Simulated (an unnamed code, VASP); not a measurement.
One calculation of AgBr, two programs

```xyz
2
Lattice="0.0000 2.8702 2.8702 2.8702 0.0000 2.8702 2.8702 2.8702 0.0000" Properties=species:S:1:pos:R:3 pbc="T T T"
Ag    0.0000    0.0000    0.0000
Br    2.8702    2.8702    2.8702
```

Alike in both runs: task single point; functional PBEsol; dispersion D4; k mesh 8 × 8 × 8; occupations fermi-dirac, width 0.05 eV; no spin polarisation.

```csv
,VASP,unnamed code
version,VASP 6.6.1,unnamed code
potentials or method,"VASP PAW PBE potentials, release 64 (Ag, Br)",unnamed-code PAW
plane-wave cutoff (eV),500,420
valence electrons in the cell,18,26
```

|  | VASP | unnamed code | unnamed code less VASP |
| --- | --- | --- | --- |
| gap on the k mesh at the Fermi level (eV) | 0.50 | 0.50 | 0.000 |
| least direct gap on the mesh (eV) | 2.45 | 2.45 | +0.001 |
| pressure (GPa) | -3.0 | -3.0 | +0.02 |

VASP's potentials were made for PBE, not for PBEsol. VASP's potentials hold 18 valence electrons a cell and the unnamed code's 26, so a difference there can come from the potentials and not from the codes.

Time and hardware:

|  | VASP | unnamed code |
| --- | --- | --- |
| wall time | not given | 0.81 s |
| run on | 1 core | 2 threads |
| processor | Intel Xeon 8259CL | AMD EPYC 7B13 (Zen 3) |
| launch command | `mpirun -np 1 vasp_std > vasp.out` | `dft run input.yaml --threads 2 --pin off --max-ram 5120MiB --backend cpu --events-out ev --progress --plain --runs-dir out` |

Each time is that of a single run on a host shared with other jobs, which can slow it. A time includes anything else that the run computed. The unnamed code was a development build. These times show the scale of the cost.
